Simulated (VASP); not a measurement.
Wanted: the native input for a VASP 6.6.1 run.

```
Task                   : single point
Functional             : r2SCAN
Dispersion             : D3(BJ)
Potentials or basis    : VASP PAW PBE potentials, release 64 (S, O, H)
Cutoff                 : 580 eV
k mesh                 : 1 × 1 × 1
Occupations            : fermi-dirac, width 0.002 eV
Spin                   : no spin polarisation
Dipole correction      : no
Further INCAR settings : ALGO = Normal; EDIFF = 1e-06; NBANDS = 54
```

System: H2SO3.

```
S O H
1.0
     7.40229    0.00000    0.00000
     0.00000    7.40229    0.00000
     0.00000    0.00000    7.40229
S O H
3 9 6
Direct
  0.40265 0.24860 0.15511
  0.66251 0.31893 0.60157
  0.89283 0.71217 0.14101
  0.58691 0.26838 0.07767
  0.35636 0.06734 0.22628
  0.63248 0.12310 0.60656
  0.52253 0.42381 0.52239
  0.81582 0.56451 0.23794
  0.84781 0.89798 0.19605
  0.65665 0.70032 0.87043
  0.39251 0.65060 0.22105
  0.99960 0.23300 0.04985
  0.61973 0.76798 0.77472
  0.57759 0.72945 0.96654
  0.37314 0.77156 0.25257
  0.48105 0.63932 0.31582
  0.97379 0.10553 0.06955
  0.88458 0.29671 0.04150
```

These files were run (other wordings do the same):

POSCAR

```
H2SO3
1.0
    7.4022880000      0.0000000000      0.0000000000
    0.0000000000      7.4022880000      0.0000000000
    0.0000000000      0.0000000000      7.4022880000
S O H
3 9 6
Direct
    0.4026457765      0.2485988116      0.1551142025
    0.6625113749      0.3189284178      0.6015707576
    0.8928320541      0.7121716961      0.1410104551
    0.5869131274      0.2683764804      0.0776651760
    0.3563627895      0.0673440428      0.2262813876
    0.6324801197      0.1230970749      0.6065557028
    0.5225276293      0.4238149070      0.5223925359
    0.8158153263      0.5645146474      0.2379399451
    0.8478054353      0.8979791113      0.1960474923
    0.6566483228      0.7003240079      0.8704335741
    0.3925137741      0.6505961400      0.2210532743
    0.9995963410      0.2329955279      0.0498494520
    0.6197273059      0.7679787655      0.7747199244
    0.5775916852      0.7294501376      0.9665389944
    0.3731413855      0.7715587397      0.2525705566
    0.4810539660      0.6393158440      0.3158212704
    0.9737935082      0.1055349373      0.0695460647
    0.8845778494      0.2967055591      0.0415006820
```

INCAR.step1

```
PREC = Accurate
ENCUT = 580
ISMEAR = -1
SIGMA = 0.002
LREAL = False
LASPH = True
NELM = 120
NBANDS = 54
GGA = PE
ALGO = Normal
EDIFF = 1E-5
LWAVE = True
LCHARG = False
GGA_COMPAT = False
```

INCAR.step2

```
PREC = Accurate
ENCUT = 580
EDIFF = 1E-6
ISMEAR = -1
SIGMA = 0.002
LREAL = False
LASPH = True
NELM = 120
ALGO = Normal
ISIF = 2
LWAVE = False
LCHARG = False
METAGGA = R2SCAN
LMIXTAU = True
IVDW = 12
VDW_S6 = 1.0
VDW_S8 = 0.78981345
VDW_A1 = 0.49484001
VDW_A2 = 5.73083694
NBANDS = 54
ISTART = 1
GGA_COMPAT = False
```

KPOINTS

```
regular mesh
0
Gamma
  1 1 1
```

Potentials or basis: VASP PAW PBE potentials, release 64 (S, O, H).

Command:

```console
$ cat potpaw_PBE.64/S/POTCAR potpaw_PBE.64/O/POTCAR potpaw_PBE.64/H/POTCAR > POTCAR
$ cp INCAR.step1 INCAR
$ mpirun -np 1 vasp_gam > vasp.out
$ cp INCAR.step2 INCAR
$ mpirun -np 1 vasp_gam > vasp.out
```

Results of the run:

```yaml
Pressure: -1.1 GPa
Largest_force: 3.578 eV/Å
Dispersion_energy_per_atom: -0.021 eV
```

Caveat: the k points lie up to 0.85 Å⁻¹ apart, too coarse for converged energies, forces and pressures; the atoms stand as in a frame of molecular dynamics; the PAW data sets were made with another functional, which shifts forces and pressure a little.

Wall time 4.5 min on 1 thread of Intel(R) Xeon(R) Processor (Emerald Rapids) (shared host), peak memory 0.54 GiB.
